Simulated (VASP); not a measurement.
# Si4Cl (Pm-3m) in VASP: a series of runs

Si4Cl is run at these levels: PBE; tasks: relaxation of cell and atoms.

Program: VASP 6.6.1. These are calculated values, not measurements. Logs are shortened: lines on timing, memory, paths and dates and some standing lists are left out, and cuts for length are marked.

## (1) The cell of the first run

Symmetry: Pm-3m, No. 221, cubic system. Conventional cell: a = 4.434 Å, b = 4.434 Å, c = 4.434 Å, α = 90.00°, β = 90.00°, γ = 90.00°. Si (site symmetry 4/mmm) has 2 Cl at 2.22 Å within 2.9 Å. Si (site symmetry m-3m) has 12 Si at 3.14 Å and 8 Cl at 3.84 Å within 4.1 Å. Cl (site symmetry m-3m) has 6 Si at 2.22 Å within 2.9 Å.

The cell was generated, and may not be a known phase.

## (2) Relaxation of cell and atoms, PBE

File INCAR:

```
ALGO = Normal
EDIFF = 1E-7
EDIFFG = -0.08
ENCUT = 500
GGA = PE
GGA_COMPAT = False
IBRION = 2
ISIF = 3
ISMEAR = 0
LASPH = True
LCHARG = False
LREAL = False
LWAVE = False
NELM = 120
NELMIN = 4
NSW = 36
PREC = Accurate
SIGMA = 0.2
```

File KPOINTS:

```
k-points
0
Gamma
  4 4 4
```

File POSCAR:

```
Si4Cl
1.0
    4.4336613900      0.0000000000      0.0000000000
    0.0000000000      4.4336613900      0.0000000000
    0.0000000000      0.0000000000      4.4336613900
Si Cl
4 1
Direct
    0.5000000000      0.0000000000      0.0000000000
    0.0000000000      0.5000000000      0.0000000000
    0.0000000000      0.0000000000      0.5000000000
    0.5000000000      0.5000000000      0.5000000000
    0.0000000000      0.0000000000      0.0000000000
```

Potentials or basis: VASP PAW PBE potentials, release 64 (Si, Cl).

On the command line:

```console
$ cat potpaw_PBE.64/Si/POTCAR potpaw_PBE.64/Cl/POTCAR > POTCAR
$ mpirun -np 1 vasp_std > vasp.out
```

OUTCAR:

```text
EDIFF = 1E-7
   EDIFFG = -0.08
   ENCUT = 500
   GGA = PE
   IBRION = 2
   ISIF = 3
   ISMEAR = 0
   LASPH = True
   LREAL = False
   NELM = 120
   NELMIN = 4
   NSW = 36
   PREC = Accurate

 ion  position               nearest neighbor table
   1  0.500  0.000  0.000-   5 2.22   5 2.22   4 3.14   2 3.14   3 3.14   4 3.14   2 3.14   4 3.14
                             4 3.14   2 3.14   3 3.14   3 3.14   3 3.14   2 3.14
   2  0.000  0.500  0.000-   5 2.22   5 2.22   4 3.14   1 3.14   3 3.14   4 3.14   1 3.14   3 3.14
                             3 3.14   3 3.14   1 3.14   4 3.14   4 3.14   1 3.14
   3  0.000  0.000  0.500-   5 2.22   5 2.22   4 3.14   1 3.14   1 3.14   2 3.14   2 3.14   2 3.14
                             4 3.14   2 3.14   1 3.14   4 3.14   1 3.14   4 3.14
   4  0.500  0.500  0.500-   1 3.14   2 3.14   3 3.14   1 3.14   2 3.14   1 3.14   3 3.14   1 3.14
                             2 3.14   3 3.14   2 3.14   3 3.14
   5  0.000  0.000  0.000-   1 2.22   2 2.22   3 2.22   3 2.22   2 2.22   1 2.22

  LATTYP: Found a simple cubic cell.
 ALAT       =     4.4336613900

  Lattice vectors:

 A1 = (   4.4336613900,   0.0000000000,   0.0000000000)
 A2 = (   0.0000000000,   4.4336613900,   0.0000000000)
 A3 = (   0.0000000000,   0.0000000000,   4.4336613900)

Analysis of symmetry for initial positions (statically):
=====================================================================
 Subroutine PRICEL returns:
 Original cell was already a primitive cell.

 Routine SETGRP: Setting up the symmetry group for a
 simple cubic supercell.

 Subroutine GETGRP returns: Found 48 space group operations
 (whereof 48 operations were pure point group operations)
 out of a pool of 48 trial point group operations.

The static configuration has the point symmetry O_h .

Analysis of symmetry for dynamics (positions and initial velocities):
=====================================================================
 Subroutine PRICEL returns:
 Original cell was already a primitive cell.

 Routine SETGRP: Setting up the symmetry group for a
 simple cubic supercell.

 Subroutine GETGRP returns: Found 48 space group operations
 (whereof 48 operations were pure point group operations)
 out of a pool of 48 trial point group operations.

The dynamic configuration has the point symmetry O_h .

 Subroutine INISYM returns: Found 48 space group operations
 (whereof 48 operations are pure point group operations),
 and found     1 'primitive' translations

----------------------------------------------------------------------------------------

                                     Primitive cell

  volume of cell :      87.1540

  direct lattice vectors                    reciprocal lattice vectors
     4.433661390  0.000000000  0.000000000     0.225547220  0.000000000  0.000000000
     0.000000000  4.433661390  0.000000000     0.000000000  0.225547220  0.000000000
     0.000000000  0.000000000  4.433661390     0.000000000  0.000000000  0.225547220

  length of vectors
     4.433661390  4.433661390  4.433661390     0.225547220  0.225547220  0.225547220

  position of ions in fractional coordinates (direct lattice)
     0.500000000  0.000000000  0.000000000
     0.000000000  0.500000000  0.000000000
     0.000000000  0.000000000  0.500000000
     0.500000000  0.500000000  0.500000000
     0.000000000  0.000000000  0.000000000

  ion indices of the primitive-cell ions
   primitive index   ion index
                 1           1
                 2           2
                 3           3
                 4           4
                 5           5

----------------------------------------------------------------------------------------

 KPOINTS: k-points

Automatic generation of k-mesh.
 Grid dimensions read from file:
 generate k-points for:    4    4    4

 Generating k-lattice:

  Cartesian coordinates                     Fractional coordinates (reciprocal lattice)
     0.056386805  0.000000000  0.000000000     0.250000000  0.000000000  0.000000000
     0.000000000  0.056386805  0.000000000     0.000000000  0.250000000  0.000000000
     0.000000000  0.000000000  0.056386805     0.000000000  0.000000000  0.250000000

  Length of vectors
     0.056386805  0.056386805  0.056386805

  Shift w.r.t. Gamma in fractional coordinates (k-lattice)
     0.000000000  0.000000000  0.000000000

 Subroutine IBZKPT returns following result:
 ===========================================

 Found     10 irreducible k-points:

 Following reciprocal coordinates:
            Coordinates               Weight
  0.000000  0.000000  0.000000      1.000000
  0.250000  0.000000  0.000000      6.000000
  0.500000  0.000000  0.000000      3.000000
  0.250000  0.250000  0.000000     12.000000
  0.500000  0.250000  0.000000     12.000000
  0.500000  0.500000  0.000000      3.000000
  0.250000  0.250000  0.250000      8.000000
  0.500000  0.250000  0.250000     12.000000
  0.500000  0.500000  0.250000      6.000000
  0.500000  0.500000  0.500000      1.000000
   k-points           NKPTS =     10   k-points in BZ     NKDIM =     10   number of bands    NBANDS=     15
   number of dos      NEDOS =    301   number of ions     NIONS =      5
   total plane-waves  NPLWV =  32768
   dimension x,y,z NGX =    32 NGY =   32 NGZ =   32
   dimension x,y,z NGXF=    64 NGYF=   64 NGZF=   64
   ions per type =               4   1
   NGX,Y,Z   is equivalent  to a cutoff of  12.00, 12.00, 12.00 a.u.
   NGXF,Y,Z  is equivalent  to a cutoff of  24.00, 24.00, 24.00 a.u.
 SYSTEM =  unknown system
   PREC   = accura    normal or accurate (medium, high low for compatibility)
   ISTART =      0    job   : 0-new  1-cont  2-samecut
   ICHARG =      2    charge: 1-file 2-atom 10-const
   ISPIN  =      1    spin polarized calculation?
   LNONCOLLINEAR =      F non collinear calculations
   LSORBIT =      F    spin-orbit coupling
   LASPH  =      T    aspherical Exc in radial PAW
   ENCUT  =  500.0 eV  36.75 Ry    6.06 a.u.   8.08  8.08  8.08*2*pi/ulx,y,z
   NELM   =    120;   NELMIN=  4; NELMDL= -5     # of ELM steps
   EDIFF  = 0.1E-06   stopping-criterion for ELM
   LREAL  =      F    real-space projection
   EDIFFG = -.8E-01   stopping-criterion for IOM
   NSW    =     36    number of steps for IOM
   IBRION =      2    ionic relax: 0-MD 1-quasi-New 2-CG
   NFREE  =      1    steps in history (QN), initial steepest desc. (CG)
   ISIF   =      3    stress and relaxation
   ISYM   =      2    0-nonsym 1-usesym 2-fastsym
   POTIM  = 0.5000    time-step for ionic-motion
   TEBEG  =    0.0;   TEEND  =   0.0 temperature during run
   PSTRESS=    0.0 pullay stress
   NELECT =      23.0000    total number of electrons
   NUPDOWN=      -1.0000    fix difference up-down
   EMIN   =  10.00;   EMAX   =-10.00  energy-range for DOS
   EFERMI =   0.00;   METHOD = LEGACY
   ISMEAR =     0;   SIGMA  =   0.20  broadening in eV -4-tet -1-fermi 0-gaus
   EFERMI_NEDOS =   21; number of points for ismear=-14 and -15
   IALGO  =     38    algorithm
   IMIX   =      4    mixing-type and parameters
     AMIX     =   0.40;   BMIX     =  1.00
     AMIX_MAG =   1.60;   BMIX_MAG =  1.00
  volume/ion in A,a.u.               =      17.43       117.63
  Fermi-wavevector in a.u.,A,eV,Ry     =   1.050078  1.984360 15.002654  1.102664
  Thomas-Fermi vector in A             =   2.185067
   LORBIT       =      0    0 simple, 1 ext, 2 COOP (PROOUT), +10 PAW based schemes
   GGA     = PE    functional components
   LHFCALC =     F    Hartree Fock is set to
   AEXX    =    0.0000 exact exchange contribution
   IVDW    =     0    specifies the selected vdW correction
   LEPSILON=     F    determine dielectric tensor
   LRPA    =     F    only Hartree local field effects (RPA)
 conjugate gradient relaxation of ions
 non-spin polarized calculation
 Gauss-broadening in eV      SIGMA  =   0.20
  energy-cutoff  :      500.00
  volume of cell :       87.15
 maximum number of plane-waves:      2272
   NGX = 17   NGY = 17   NGZ = 17

--------------------------------------- Ionic step        1  -------------------------------------------

 number of electron      22.9999995 magnetization

 Free energy of the ion-electron system (eV)
  ---------------------------------------------------
  ext. energy  EPLUGINS =         0.00000000
  ---------------------------------------------------
  free energy    TOTEN  =       -16.26143539 eV

  energy without entropy =      -16.23264018  energy(sigma->0) =      -16.24703779

 E-fermi :   8.0018     XC(G=0): -10.3768

 val. band max:        7.9178568931   @ k =   0.2500   0.0000   0.0000
 cond. band min:       8.0454341017   @ k =   0.2500   0.0000   0.0000
 fundamental gap:      0.1275772086
 Fermi energy:         8.0018486527

 k-point     1 :       0.0000    0.0000    0.0000
  band No.  band energies     occupation
      1     -13.1624      2.00000
      2      -2.3533      2.00000
      3      -2.3533      2.00000
      4      -2.3533      2.00000
      5      -1.7422      2.00000
      6       1.7193      2.00000
      7       1.7193      2.00000
      8       4.9829      2.00000
      9       6.1647      2.00000
     10       6.1647      2.00000
     11       6.1647      2.00000
     12       9.5012      0.00000
     13       9.5012      0.00000
     14       9.5012      0.00000
     15      10.2501      0.00000
[... 235 lines left out ...]
  energy  without entropy=      -16.7366928909  energy(sigma->0) =      -16.74482355

--------------------------------------- Ionic step        3  -------------------------------------------

 number of electron      23.0000002 magnetization

 Free energy of the ion-electron system (eV)
  ---------------------------------------------------
  ext. energy  EPLUGINS =         0.00000000
  ---------------------------------------------------
  free energy    TOTEN  =       -16.75909162 eV

  energy without entropy =      -16.73742927  energy(sigma->0) =      -16.74826045

 E-fermi :   5.9920     XC(G=0):  -9.6473

 val. band max:        5.9398827977   @ k =   0.5000   0.5000   0.0000
 cond. band min:       6.2022544161   @ k =   0.5000   0.2500   0.0000
 fundamental gap:      0.2623716185
 Fermi energy:         5.9920360192

 k-point     1 :       0.0000    0.0000    0.0000
  band No.  band energies     occupation
      1     -13.8466      2.00000
      2      -3.0796      2.00000
      3      -3.0796      2.00000
      4      -3.0796      2.00000
      5      -3.0163      2.00000
      6      -0.1573      2.00000
      7      -0.1573      2.00000
      8       2.0087      2.00000
      9       4.4937      2.00000
     10       4.4937      2.00000
     11       4.4937      2.00000
     12       7.3448      0.00000
     13       7.3448      0.00000
     14       7.3448      0.00000
     15       8.9489      0.00000
[... 192 lines left out ...]
  FREE ENERGIE OF THE ION-ELECTRON SYSTEM (eV)
  ---------------------------------------------------
  free  energy   TOTEN  =       -16.7590916229 eV

  energy  without entropy=      -16.7374292720  energy(sigma->0) =      -16.74826045

 reached required accuracy - stopping structural energy minimisation
```

Wall time 25 s (1 thread of Intel Xeon (Emerald Rapids), shared host); peak memory 0.17 GiB.

What came out:

```
Free energy                           : -16.7591 eV
Relaxed volume                        : 20.90 Å³/atom
Relaxed cell                          : a = 4.710 Å, b = 4.710 Å, c = 4.710 Å, α = 90.00°, β = 90.00°, γ = 90.00°
Space group after relaxing (to 0.1 Å) : Pm-3m (No. 221)
Energy gained by relaxing             : 99.5 meV/atom
Ionic steps                           : 3
Pressure after relaxing               : 0.0 GPa
Band gap on the k mesh                : zero (an odd number of electrons rules out a gap without spin polarisation)
```

The path:
```tsv
step	energy change (eV)	largest force (eV/Å)	pressure (GPa)	volume (Å³)
1	0.0000	0.0000	10.43	87.15
2	-0.4915	0.0000	0.91	102.27
3	-0.4977	0.0000	-0.01	104.51
```

Final structure:
```xyz
5
Lattice="4.7103 0.0000 0.0000 0.0000 4.7103 0.0000 0.0000 0.0000 4.7103" Properties=species:S:1:pos:R:3 pbc="T T T"
Si    2.3552    0.0000    0.0000
Si    0.0000    2.3552    0.0000
Si    0.0000    0.0000    2.3552
Si    2.3552    2.3552    2.3552
Cl    0.0000    0.0000    0.0000
```

Levels at points of the mesh, in eV from the Fermi level:
```
           k point  band 7  band 8  band 9  band 10  band 11  band 12  band 13  band 14  band 15
(0.00, 0.00, 0.00)   -6.15   -3.98   -1.50    -1.50    -1.50     1.35     1.35     1.35     2.96
(0.50, 0.00, 0.00)   -5.93   -2.01   -2.01    -2.00    -0.41     0.33     0.56     0.56     1.68
(0.50, 0.50, 0.00)   -3.32   -3.32   -1.48    -0.94    -0.94    -0.63    -0.63    -0.05     0.69
(0.50, 0.50, 0.50)   -4.31   -4.31   -2.37    -2.37    -2.37     0.80     0.80     0.84     3.68
```

Caveat: the volume moved by over 15 % at a fixed basis, so the end points are rough; an odd number of electrons without spin polarisation forces a metal; a magnetic or distorted state may lie lower.

## (3) Relaxation of cell and atoms, PBE

This run uses another cell than the first one, of 16.71 Å³/atom.

File INCAR:

```
SYSTEM = Si4Cl
ALGO = Normal
EDIFF = 1E-7
EDIFFG = -0.08
ENCUT = 500
GGA = PE
GGA_COMPAT = .False.
IBRION = 2
ISIF = 3
ISMEAR = 0
LASPH = .True.
LCHARG = .False.
LREAL = .False.
LWAVE = .False.
NELM = 120
NELMIN = 4
NSW = 36
PREC = Accurate
SIGMA = 0.2
```

File KPOINTS:

```
k-points
0
Gamma
  4 4 4
  0 0 0
```

File POSCAR:

```
Si4Cl
1.0
    4.3719195900      0.0000000000      0.0000000000
    0.0000000000      4.3719195900      0.0000000000
    0.0000000000      0.0000000000      4.3719195900
Si Cl
4 1
Direct
    0.5000000000      0.5000000000      0.5000000000
    0.0000000000      0.5000000000      0.5000000000
    0.5000000000      0.0000000000      0.5000000000
    0.5000000000      0.5000000000      0.0000000000
    0.0000000000      0.0000000000      0.0000000000
```

Potentials or basis: VASP PAW PBE potentials, release 64 (Si, Cl).

On the command line:

```console
$ cat potpaw_PBE.64/Si/POTCAR potpaw_PBE.64/Cl/POTCAR > POTCAR
$ mpirun -np 1 vasp_std > vasp.out
```

Wall time 26 s (1 thread of Intel Xeon 8481C, shared host); peak memory 0.17 GiB.

The run converged. Its results:

```yaml
Free_energy: -19.3216 eV
Relaxed_volume: 20.98 Å³/atom
Relaxed_cell: a = 4.716 Å, b = 4.716 Å, c = 4.716 Å, α = 90.00°, β = 90.00°, γ = 90.00°
Space_group_after_relaxing_to_0.1_Å: Pm-3m (No. 221)
Energy_gained_by_relaxing: 222.1 meV/atom
Ionic_steps: 3
Pressure_after_relaxing: 0.1 GPa
Band_gap_on_the_k_mesh: zero (an odd number of electrons rules out a gap without spin polarisation)
```

Step by step:
| step | energy change (eV) | largest force (eV/Å) | pressure (GPa) | volume (Å³) |
| --- | --- | --- | --- | --- |
| 1 | 0.0000 | 0.0000 | 20.72 | 83.56 |
| 2 | -1.0463 | 0.0000 | -2.57 | 112.53 |
| 3 | -1.1103 | 0.0000 | 0.14 | 104.90 |

Final structure:
```
Si Cl
1.0
     4.71621    0.00000    0.00000
     0.00000    4.71621    0.00000
     0.00000    0.00000    4.71621
Si Cl
4 1
Direct
  0.50000 0.50000 0.50000
  0.00000 0.50000 0.50000
  0.50000 0.00000 0.50000
  0.50000 0.50000 0.00000
  0.00000 0.00000 0.00000
```

Levels at points of the mesh, in eV from the Fermi level:
| k point | band 7 | band 8 | band 9 | band 10 | band 11 | band 12 | band 13 | band 14 | band 15 |
| --- | --- | --- | --- | --- | --- | --- | --- | --- | --- |
| (0.00, 0.00, 0.00) | -5.35 | -2.78 | -2.78 | -2.78 | -1.81 | 1.69 | 1.69 | 1.69 | 3.06 |
| (0.50, 0.00, 0.00) | -4.40 | -3.56 | -3.56 | -1.68 | 0.11 | 0.53 | 0.53 | 0.92 | 1.84 |
| (0.50, 0.50, 0.00) | -3.20 | -3.18 | -3.18 | -2.55 | -0.43 | -0.43 | 1.33 | 1.49 | 1.49 |
| (0.50, 0.50, 0.50) | -4.78 | -4.78 | -0.09 | -0.09 | -0.09 | 1.46 | 1.46 | 3.40 | 3.40 |

Caveat: the volume moved by over 15 % at a fixed basis, so the end points are rough; an odd number of electrons without spin polarisation forces a metal; a magnetic or distorted state may lie lower.

The gap in the log of VASP goes by the Fermi energy; the results here count the filled bands.